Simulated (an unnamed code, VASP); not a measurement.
Two plane-wave programs on BP

Contents of INCAR:

```
  PREC = Accurate
  ENCUT = 420
  EDIFF = 1E-6
  ISMEAR = 0
  SIGMA = 0.02
  LREAL = F
  LASPH = T
  NELM = 120
  ALGO = Normal
  ISIF = 2
  LWAVE = F
  LCHARG = F
  LDIPOL = T
  IDIPOL = 3
  DIPOL = 0.5 0.5 0.500
  NBANDS = 11
  GGA_COMPAT = F
  NELMDL = -8
```

The input KPOINTS:

```
regular mesh
0
Gamma
  12 12 1
```

The input POSCAR:

```
BP
1.0
    3.0020000000      0.0000000000      0.0000000000
   -1.5010000000      2.5998082621      0.0000000000
    0.0000000000      0.0000000000     28.0000000000
B P
1 1
Direct
    0.3333333333      0.6666666667      0.5051071429
    0.6666666667      0.3333333333      0.4948928571
```

Input for the unnamed code:

```yaml
crystal:
  lattice:
    - [3.002, 0.0, 0.0]
    - [-1.501, 2.5998082621, 0.0]
    - [0.0, 0.0, 28.0]
  atoms:
    - { symbol: B, position: [0.3333333333, 0.6666666667, 0.5051071429] }
    - { symbol: P, position: [0.6666666667, 0.3333333333, 0.4948928571] }
  periodic: [true, true, false]
basis:
  ecutwfc: 420
kpoints:
  mp_grid: { grid: [12, 12, 1] }
hamiltonian:
  xc: lda
scf:
  occupations: { method: gaussian, width: 0.02 }
output:
  forces: true
  stress: true
  eigenvalues: true
```

Alike in both runs: task single point; functional LDA; k mesh 12 × 12 × 1; occupations gaussian, width 0.02 eV; no spin polarisation.

|  | VASP | unnamed code |
| --- | --- | --- |
| version | VASP 6.6.1 | unnamed code |
| potentials or method | VASP PAW LDA potentials, release 64 (B, P), cutoff 420 eV | scalar-relativistic, plane waves, PAW |
| valence electrons in the cell | 8 | 8 |

VASP gave:

- gap on the k mesh at the Fermi level (eV): 0.85
- least direct gap on the mesh (eV): 0.85
- rms of the force components (eV/Å): 0.284

Task: Which values does the unnamed code return?

Result: gap on the k mesh at the Fermi level (eV): 0.83; least direct gap on the mesh (eV): 0.83; rms of the force components (eV/Å): 0.279.

LDA's correlation is that of Perdew and Zunger in VASP and of Perdew and Wang (1992) in the unnamed code. Atom by atom the forces differ by 0.006 eV/Å (rms over components).

How long it took:

- unnamed code: 3.9 s of wall time on 1 thread of an Intel Xeon Platinum 8375C (Ice Lake), started by `dft run input.yaml --threads 1 --pin off --max-ram 3072MiB --backend cpu --events-out ev --progress --plain --runs-dir out`.

Each time is that of a single run on a shared host, so it is rough. A run may also have computed things that aren't shown. The unnamed code was a development build. These times show the scale of the cost.
